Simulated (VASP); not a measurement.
Write the native input for VASP 6.6.1 that does the following.

```
Task                   : single point
Functional             : PBE
Potentials or basis    : VASP PAW PBE potentials, release 64 (Lu, Nb_sv, Br)
Cutoff                 : 520 eV
k mesh                 : 3 × 3 × 4
Occupations            : gaussian, width 0.1 eV
Spin                   : no spin polarisation
Dipole correction      : no
Further INCAR settings : ALGO = Normal; EDIFF = 1e-06; NBANDS = 45
```

The structure of LuNb2Br3 lies in POSCAR:

```
LuNb2Br3
1.0
    6.0970104404     -0.0000000028      0.0000000000
   -3.0485052178      5.2801659299      0.0000000000
    0.0000000000      0.0000000000      4.3223747470
Lu Nb Br
1 2 3
Direct
    0.0000000000      0.0000000000      0.0000000000
    0.6666666667      0.3333333333      0.0000000000
    0.3333333333      0.6666666667      0.0000000000
    0.5000000000      0.5000000000      0.5000000000
    0.5000000000      0.0000000000      0.5000000000
    0.0000000000      0.5000000000      0.5000000000
```

The cell was generated, and may not be a known phase.

One way to write it, as run:

INCAR

```
  PREC = Accurate
  ENCUT = 520
  EDIFF = 1E-6
  ISMEAR = 0
  SIGMA = 0.1
  LREAL = F
  LASPH = T
  NELM = 100
  ALGO = Normal
  ISIF = 2
  LWAVE = F
  LCHARG = F
  GGA = PE
  NBANDS = 45
```

KPOINTS

```
Automatic mesh
0
Gamma
  3 3 4
```

Potentials or basis: VASP PAW PBE potentials, release 64 (Lu, Nb_sv, Br).

Command:

```bash
$ cat potpaw_PBE.64/Lu/POTCAR potpaw_PBE.64/Nb_sv/POTCAR potpaw_PBE.64/Br/POTCAR > POTCAR
$ mpirun -np 1 vasp_std > vasp.out
```

It gave:

```
Pressure               : 0.1 GPa
Band gap on the k mesh : zero (bands 36 and 37 overlap by 0.75 eV)
```

Caveat: the k points lie up to 0.40 Å⁻¹ apart, too coarse for converged energies and pressures of a metal; spin-orbit coupling is left out, which moves the levels of the heavy elements.

It took 88 s on 1 thread of Intel(R) Xeon(R) Platinum 8259CL CPU @ 2.50GHz (Skylake/Cascade Lake), on a shared host, peak memory 0.27 GiB.
